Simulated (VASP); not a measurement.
## WS2: single point with revPBE

WS2:

```
W S
1.0
     3.18000    0.00000    0.00000
    -1.59000    2.75396    0.00000
     0.00000    0.00000   12.50000
W S
2 4
Direct
  0.33333 0.66667 0.25000
  0.66667 0.33333 0.75000
  0.33333 0.66667 0.62500
  0.66667 0.33333 0.12500
  0.33333 0.66667 0.87500
  0.66667 0.33333 0.37500
```

```json
{
 "Program": "VASP 6.6.1",
 "Task": "single point",
 "Functional": "revPBE",
 "Potentials or basis": "VASP PAW PBE potentials, release 64 (W_sv, S)",
 "Cutoff": "500 eV",
 "k mesh": "8 × 8 × 2",
 "Occupations": "fermi-dirac, width 0.1 eV",
 "Spin": "no spin polarisation"
}
```

```
Pressure               : 4.1 GPa
Largest force          : 0.180 eV/Å
Band gap on the k mesh : 1.24 eV (least direct gap 2.19 eV)
```

Forces in eV/Å, atoms in the order of the input:
```
W    0.000  0.000  0.000
W    0.000  0.000  0.000
S    0.000  0.000 -0.180
S    0.000  0.000 -0.180
S    0.000  0.000  0.180
S    0.000  0.000  0.180
```

Stress tensor (GPa, compression positive):
```
3.49 0.00 0.00
0.00 3.49 0.00
0.00 0.00 5.42
```

Levels at points of the mesh, in eV from the valence-band top:
| k point | band 23 | band 24 | band 25 | band 26 | band 27 | band 28 | band 29 | band 30 |
| --- | --- | --- | --- | --- | --- | --- | --- | --- |
| (0.00, 0.00, 0.00) | -2.25 | -1.58 | -1.05 | 0.00 | 2.26 | 2.26 | 2.27 | 2.27 |
| (0.50, 0.00, 0.00) | -2.01 | -1.85 | -1.66 | -1.50 | 2.23 | 2.27 | 2.61 | 2.81 |
| (0.00, 0.00, 0.50) | -2.27 | -2.27 | -0.30 | -0.30 | 2.26 | 2.26 | 2.26 | 2.26 |
| (0.50, 0.00, 0.50) | -1.93 | -1.93 | -1.57 | -1.57 | 2.25 | 2.25 | 2.72 | 2.72 |

Wall time 52 s on 1 thread of Intel Xeon 8481C, on a shared host, peak memory 0.25 GiB.

Caveat: the cell stands under pressure; the PAW data sets were made with another functional, which shifts forces and pressure a little; spin-orbit coupling is left out, which moves the levels of the heavy elements; this functional lacks dispersion, which binds layers or chains, so the pressure and a relaxed spacing across them are unreliable. A hybrid or GW would open this gap; revPBE tends to underestimate it.
